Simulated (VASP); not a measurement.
Input of a VASP 6.6.1 run:

File INCAR:

```
  PREC = Accurate
  ENCUT = 500
  EDIFF = 1E-7
  ISMEAR = 0
  SIGMA = 0.1
  LREAL = F
  LASPH = T
  NELM = 120
  ALGO = Normal
  ISIF = 3
  LWAVE = F
  LCHARG = F
  GGA = PS
  IBRION = 2
  NSW = 70
  EDIFFG = -0.004
  PSTRESS = 9.999999999999999e-06
  GGA_COMPAT = F
  NELMIN = 4
```

KPOINTS

```
regular mesh
0
Gamma
  18 18 18
```

File POSCAR:

```
Hf
1.0
   -1.6900907297      1.6900907297      1.6900907297
    1.6900907297     -1.6900907297      1.6900907297
    1.6900907297      1.6900907297     -1.6900907297
Hf
1
Direct
    0.0000000000      0.0000000000      0.0000000000
```

Potentials or basis: VASP PAW PBE potentials, release 64 (Hf_pv).

Launch:

```console
$ cat potpaw_PBE.64/Hf_pv/POTCAR > POTCAR
$ mpirun -np 1 vasp_std > vasp.out
```

Question: What does it give for the band gap on the k mesh?

Answer: Zero (bands 5 and 6 overlap by 2.24 eV).

Question: Estimate the relaxed cell.

Answer: a = 3.021 Å, b = 3.021 Å, c = 3.021 Å, α = 109.47°, β = 109.47°, γ = 109.47°.

Question: Predict the relaxed volume.

Answer: 21.22 Å³/atom.

Question: Predict the space group after relaxing (to 0.1 Å).

Answer: Im-3m (No. 229).

Final structure:
```
Hf
1.0
    -1.74396    1.74396    1.74396
     1.74396   -1.74396    1.74396
     1.74396    1.74396   -1.74396
Hf
1
Direct
  0.00000 0.00000 0.00000
```

Caveat: the cell is relaxed towards a set pressure, so the run minimises the enthalpy, not the energy; the PAW data sets were made with another functional, which shifts forces and pressure a little; spin-orbit coupling is left out, which moves the levels of the heavy elements. Zero-point motion and thermal expansion aren't in these numbers.

Run time: the PBEsol cell relaxation behind this took 45 s of wall time on one MPI rank of Intel Xeon 8481C. The host was shared with other jobs, which can slow a run.
